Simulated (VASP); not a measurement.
# HC20 in VASP: a series of runs, part 3 of 3

VASP 6.6.1. Earlier steps stand in the parts before.

### Step 5. Single point, LDA

The input, INCAR:

```
SYSTEM = HC20
ALGO = Normal ; DIPOL = 0.5 0.5 0.290
EDIFF = 1E-7 ; ENCUT = 520
GGA = CA ; IDIPOL = 3
ISIF = 2 ; ISMEAR = 0
LASPH = .True. ; LCHARG = .False.
LDIPOL = .True. ; LREAL = Auto
LWAVE = .False. ; NBANDS = 108
NELM = 80 ; PREC = Accurate
SIGMA = 0.05
```

The input, KPOINTS:

```
k-points
0
Gamma
  4 4 1
  0 0 0
```

The input, POSCAR:

```
HC20
1.0
    7.2015518731      0.0000000000      0.0000000000
   -3.3194130427      7.7907812636      0.0000000000
    0.0000000000      0.0000000000     22.7916832250
C H
40 2
Direct
    0.2501129010      0.1667043003      0.1755026147
    0.2501129010      0.6667043003      0.1755026147
    0.7501129009      0.1667043003      0.1755026147
    0.7501129009      0.6667043003      0.1755026147
    0.2498870990      0.3332956997      0.1755026147
    0.2498870990      0.8332956997      0.1755026147
    0.7498870990      0.3332956997      0.1755026147
    0.7498870990      0.8332956997      0.1755026147
    0.2501129010      0.4167043003      0.2291325538
    0.2501129010      0.9167043003      0.2291325538
    0.7501129009      0.4167043003      0.2291325538
    0.7501129009      0.9167043003      0.2291325538
    0.2498870990      0.0832956997      0.2291325538
    0.2498870991      0.5832956997      0.2291325538
    0.7498870990      0.0832956997      0.2291325538
    0.7498870990      0.5832956997      0.2291325538
    0.2500458055      0.1676520614      0.2827258575
    0.2500458055      0.6676520614      0.2827258575
    0.7500458055      0.1676520614      0.2827258575
    0.7500458055      0.6676520614      0.2827258575
    0.2499541945      0.3323479386      0.2827258575
    0.2499541945      0.8323479386      0.2827258575
    0.7499541945      0.3323479386      0.2827258575
    0.7499541945      0.8323479386      0.2827258575
    0.2500622594      0.4183368654      0.3365410697
    0.2500622594      0.9183368654      0.3365410697
    0.7500622594      0.4183368654      0.3365410697
    0.7500622594      0.9183368654      0.3365410697
    0.2499377406      0.0816631346      0.3365410697
    0.2499377406      0.5816631346      0.3365410697
    0.7499377406      0.0816631346      0.3365410697
    0.7499377406      0.5816631346      0.3365410697
    0.2501903787      0.1771682769      0.3857408485
    0.2501903787      0.6771682769      0.3857408485
    0.7501903787      0.1771682769      0.3857408485
    0.7501903787      0.6771682769      0.3857408485
    0.2498096213      0.3228317231      0.3857408485
    0.2498096213      0.8228317231      0.3857408485
    0.7498096213      0.3228317231      0.3857408485
    0.7498096213      0.8228317231      0.3857408485
    0.9998096213      0.2531023790      0.4476055201
    0.9998096213      0.3925610672      0.4476055201
```

Potentials or basis: VASP PAW LDA potentials, release 64 (C, H).

Run with:

```bash
$ cat potpaw_LDA.64/C/POTCAR potpaw_LDA.64/H/POTCAR > POTCAR
$ mpirun -np 1 vasp_std > vasp.out
```

OUTCAR:

```text
SYSTEM = HC20
   EDIFF = 1E-7
   ENCUT = 520
   GGA = CA
   ISIF = 2
   ISMEAR = 0
   LASPH = .True.
   LREAL = Auto
   NELM = 80
   PREC = Accurate

 ion  position               nearest neighbor table
   1  0.250  0.167  0.176-   5 1.41  13 1.41
   2  0.250  0.667  0.176-   6 1.41  14 1.41
   3  0.750  0.167  0.176-   7 1.41  15 1.41
   4  0.750  0.667  0.176-   8 1.41  16 1.41
   5  0.250  0.333  0.176-   1 1.41   9 1.41
   6  0.250  0.833  0.176-   2 1.41  10 1.41
   7  0.750  0.333  0.176-   3 1.41  11 1.41
   8  0.750  0.833  0.176-   4 1.41  12 1.41
   9  0.250  0.417  0.229-  14 1.41   5 1.41  21 1.41
  10  0.250  0.917  0.229-  13 1.41   6 1.41  22 1.41
  11  0.750  0.417  0.229-  16 1.41   7 1.41  23 1.41
  12  0.750  0.917  0.229-  15 1.41   8 1.41  24 1.41
  13  0.250  0.083  0.229-  10 1.41   1 1.41  17 1.41
  14  0.250  0.583  0.229-   9 1.41   2 1.41  18 1.41
[... 16 lines left out ...]
  31  0.750  0.082  0.337-  35 1.38  28 1.38  19 1.43
  32  0.750  0.582  0.337-  36 1.38  27 1.38  20 1.43
  33  0.250  0.177  0.386-  37 1.23  29 1.38
  34  0.250  0.677  0.386-  38 1.23  30 1.38
  35  0.750  0.177  0.386-  39 1.23  31 1.38
  36  0.750  0.677  0.386-  40 1.23  32 1.38
  37  0.250  0.323  0.386-  33 1.23  25 1.38
  38  0.250  0.823  0.386-  34 1.23  26 1.38
  39  0.750  0.323  0.386-  35 1.23  27 1.38
  40  0.750  0.823  0.386-  36 1.23  28 1.38
  41  1.000  0.253  0.448-
  42  1.000  0.393  0.448-

  LATTYP: Found a simple monoclinic cell.
 ALAT       =     7.2015518731
 B/A-ratio  =     3.1648294182
 C/A-ratio  =     1.1759212235
 COS(beta)  =    -0.3919737412

  Lattice vectors:

 A1 = (   7.2015518731,   0.0000000000,   0.0000000000)
 A2 = (   0.0000000000,   0.0000000000, -22.7916832250)
 A3 = (  -3.3194130427,   7.7907812636,   0.0000000000)

Analysis of symmetry for initial positions (statically):
=====================================================================
 Subroutine PRICEL returns:
 Original cell was already a primitive cell.

 Routine SETGRP: Setting up the symmetry group for a
 simple monoclinic supercell.

 Subroutine GETGRP returns: Found  1 space group operations
 (whereof  1 operations were pure point group operations)
 out of a pool of  4 trial point group operations.

The static configuration has the point symmetry C_1 .

Analysis of symmetry for dynamics (positions and initial velocities):
=====================================================================
 Subroutine PRICEL returns:
 Original cell was already a primitive cell.

 Routine SETGRP: Setting up the symmetry group for a
 simple monoclinic supercell.

 Subroutine GETGRP returns: Found  1 space group operations
 (whereof  1 operations were pure point group operations)
 out of a pool of  4 trial point group operations.

The dynamic configuration has the point symmetry C_1 .

 Subroutine INISYM returns: Found  1 space group operations
 (whereof  1 operations are pure point group operations),
 and found     1 'primitive' translations
[... 137 lines left out ...]
  0.500000  0.250000  0.000000      2.000000
 -0.250000  0.250000  0.000000      2.000000
  0.000000  0.500000  0.000000      1.000000
  0.250000  0.500000  0.000000      2.000000
  0.500000  0.500000  0.000000      1.000000
   k-points           NKPTS =     10   k-points in BZ     NKDIM =     10   number of bands    NBANDS=    108
   number of dos      NEDOS =    301   number of ions     NIONS =     42
   total plane-waves  NPLWV = 622080
   dimension x,y,z NGX =    54 NGY =   64 NGZ =  180
   dimension x,y,z NGXF=   108 NGYF=  128 NGZF=  360
   ions per type =              40   2
   NGX,Y,Z   is equivalent  to a cutoff of  12.47, 12.56, 13.13 a.u.
   NGXF,Y,Z  is equivalent  to a cutoff of  24.93, 25.13, 26.26 a.u.
 SYSTEM =  HC20
   PREC   = accura    normal or accurate (medium, high low for compatibility)
   ISTART =      0    job   : 0-new  1-cont  2-samecut
   ICHARG =      2    charge: 1-file 2-atom 10-const
   ISPIN  =      1    spin polarized calculation?
   LNONCOLLINEAR =      F non collinear calculations
   LSORBIT =      F    spin-orbit coupling
   LASPH  =      T    aspherical Exc in radial PAW
   ENCUT  =  520.0 eV  38.22 Ry    6.18 a.u.  13.39 15.75 42.38*2*pi/ulx,y,z
   NELM   =     80;   NELMIN=  2; NELMDL= -5     # of ELM steps
   EDIFF  = 0.1E-06   stopping-criterion for ELM
   LREAL  =      T    real-space projection
   EDIFFG = 0.1E-05   stopping-criterion for IOM
   NSW    =      0    number of steps for IOM
   IBRION =     -1    ionic relax: 0-MD 1-quasi-New 2-CG
   NFREE  =      0    steps in history (QN), initial steepest desc. (CG)
   ISIF   =      2    stress and relaxation
   ISYM   =      2    0-nonsym 1-usesym 2-fastsym
   POTIM  = 0.5000    time-step for ionic-motion
   TEBEG  =    0.0;   TEEND  =   0.0 temperature during run
   PSTRESS=    0.0 pullay stress
   NELECT =     162.0000    total number of electrons
   NUPDOWN=      -1.0000    fix difference up-down
   EMIN   =  10.00;   EMAX   =-10.00  energy-range for DOS
   EFERMI =   0.00;   METHOD = LEGACY
   ISMEAR =     0;   SIGMA  =   0.05  broadening in eV -4-tet -1-fermi 0-gaus
   EFERMI_NEDOS =   21; number of points for ismear=-14 and -15
   IALGO  =     38    algorithm
   IMIX   =      4    mixing-type and parameters
     AMIX     =   0.40;   BMIX     =  1.00
     AMIX_MAG =   1.60;   BMIX_MAG =  1.00
  volume/ion in A,a.u.               =      30.45       205.46
  Fermi-wavevector in a.u.,A,eV,Ry     =   0.822215  1.553761  9.198046  0.676037
  Thomas-Fermi vector in A             =   1.933511
   LORBIT       =      0    0 simple, 1 ext, 2 COOP (PROOUT), +10 PAW based schemes
   GGA     = CA    functional components
   LHFCALC =     F    Hartree Fock is set to
   AEXX    =    0.0000 exact exchange contribution
   IVDW    =     0    specifies the selected vdW correction
   LEPSILON=     F    determine dielectric tensor
   LRPA    =     F    only Hartree local field effects (RPA)
 non-spin polarized calculation
 Gauss-broadening in eV      SIGMA  =   0.05
  energy-cutoff  :      520.00
  volume of cell :     1278.74
 maximum number of plane-waves:     34461
 NGX is ok and might be reduce to    54

 dipolmoment           0.000000      0.000000      0.164770 electrons x Angstroem

 number of electron     162.0000011 magnetization

 dipolmoment           0.000000      0.000000     -0.294550 electrons x Angstroem

 Free energy of the ion-electron system (eV)
  ---------------------------------------------------
  ext. energy  EPLUGINS =         0.00000000
  ---------------------------------------------------
  free energy    TOTEN  =      -367.88422737 eV

  energy without entropy =     -367.87010920  energy(sigma->0) =     -367.87716828

 E-fermi :  -3.3423     XC(G=0):  -3.7934

 val. band max:       -3.3452175432   @ k =   0.0000   0.0000   0.0000
 cond. band min:      -3.3378903694   @ k =  -0.2500   0.2500   0.0000
 fundamental gap:      0.0073271738
 Fermi energy:        -3.3423365851

 k-point     1 :       0.0000    0.0000    0.0000
  band No.  band energies     occupation
      1     -22.1080      2.00000
      2     -21.7783      2.00000
      3     -20.7192      2.00000
      4     -20.5716      2.00000
      5     -20.4418      2.00000
      6     -20.2912      2.00000
[... 949 lines left out ...]
     92      -0.4555      0.00000
     93      -0.4213      0.00000
 [bands above 93 left out]

------------------------ aborting loop because EDIFF is reached ----------------------------------------

 vacuum level on the upper side and lower side of the slab       (xc-potential included)        -0.523         0.401

  FORCE on cell =-STRESS in cart. coord.  units (eV):
  Direction    XX          YY          ZZ          XY          YZ          ZX
  --------------------------------------------------------------------------------------
  -------------------------------------------------------------------------------------
  Total        0.1169890     -8.2743176     -7.9081296      2.7722895      0.9905425      1.3659276
  in kB        0.1465791    -10.3671471     -9.9083389      3.4734868      1.2410812      1.7114127
  external PRESSURE =      -6.7096356 kB  Pullay stress =       0.0000000 kB

 VOLUME and BASIS-vectors are now :
 -----------------------------------------------------------------------------
  energy-cutoff  :      520.00
  volume of cell :     1278.74
      direct lattice vectors                 reciprocal lattice vectors
     7.201551873  0.000000000  0.000000000     0.138858960  0.059163545  0.000000000
    -3.319413043  7.790781264  0.000000000     0.000000000  0.128356832  0.000000000
     0.000000000  0.000000000 22.791683225     0.000000000  0.000000000  0.043875654

 POSITION                                       TOTAL-FORCE (eV/Angst)
 -----------------------------------------------------------------------------------
      1.24784      1.29876      4.00000        -2.618660      6.311200      1.116200
     -0.41187      5.19415      4.00000        -2.732738      6.257243      1.135538
      4.84862      1.29876      4.00000        -2.681251      6.262472      1.094957
      3.18891      5.19415      4.00000        -2.670717      6.277229      1.129039
      0.69323      2.59663      4.00000         2.605523     -6.311141      1.133681
     -0.96648      6.49202      4.00000         2.746129     -6.245578      1.114161
[... 34 lines left out ...]
      6.36003      1.97187     10.20168        -1.033588      4.246332      0.286478
      5.89711      3.05836     10.20168         2.077835     -3.388501      0.459473
 -----------------------------------------------------------------------------------
    total drift:                                0.000103      0.000015     -0.043725

  FREE ENERGIE OF THE ION-ELECTRON SYSTEM (eV)
  ---------------------------------------------------
  free  energy   TOTEN  =      -367.8842273682 eV

  energy  without entropy=     -367.8701092011  energy(sigma->0) =     -367.87716828

 vacuum level on the upper side and lower side of the slab         2.336         3.281
```

Wall time 64 min (1 thread of Intel Xeon 6975P-C (Granite Rapids), shared host); peak memory 1.3 GiB.

Results:

| Item | Value |
| --- | --- |
| Free energy | -367.8842 eV |
| Largest force | 6.923 eV/Å |
| Band gap on the k mesh | 0.01 eV (least direct gap 0.04 eV) |

Forces in eV/Å, atoms in the order of the input:
```
C   -2.619  6.311  1.116
C   -2.733  6.257  1.136
C   -2.681  6.262  1.095
C   -2.671  6.277  1.129
C    2.606 -6.311  1.134
C    2.746 -6.246  1.114
C    2.671 -6.273  1.089
C    2.667 -6.276  1.132
C   -0.128  0.392 -1.209
C   -0.181  0.378 -1.200
C   -0.140  0.380 -1.156
C   -0.176  0.375 -1.217
C    0.121 -0.369 -1.186
C    0.176 -0.383 -1.196
C    0.175 -0.360 -1.167
C    0.151 -0.391 -1.212
C   -0.012 -0.109 -0.047
C   -0.009 -0.020 -0.003
C    0.046  0.082 -0.081
C    0.009 -0.018  0.031
C   -0.004  0.034  0.029
C   -0.021 -0.014  0.016
C    0.107 -0.022 -0.086
C   -0.006  0.022  0.040
C   -0.059  0.053 -0.010
C    0.029  0.010  0.032
C   -0.001 -0.075  0.090
C   -0.026 -0.077 -0.007
C    0.027  0.245 -0.052
C    0.065 -0.038 -0.008
C   -0.043  0.080  0.074
C   -0.064  0.012  0.007
C    0.365 -0.749  0.162
C    0.043 -0.302  0.179
C   -0.305 -0.816 -0.373
C    0.107 -0.250  0.062
C   -0.236  0.232  0.086
C   -0.145  0.232  0.037
C   -0.802  0.346 -0.400
C   -0.096  0.262  0.076
H   -1.034  4.246  0.286
H    2.078 -3.389  0.459
```

### Step 6. The runs side by side

```tsv
cell	gap on the mesh (eV)	largest force (eV/Å)
as given, atomic positions A	0.02	6.94
as given, atomic positions B	0.06	7.00
as given, atomic positions C	0.02	6.94
as given, atomic positions D	0.01	6.92
```

Alike in all rows: task single point; level LDA; potentials or basis VASP PAW LDA potentials, release 64 (C, H); no spin polarisation; k mesh 4 × 4 × 1; cutoff (eV) 520; smearing gaussian 0.05 eV.

Total energies depend on the potentials used, so only differences within one code and one set of settings carry meaning.
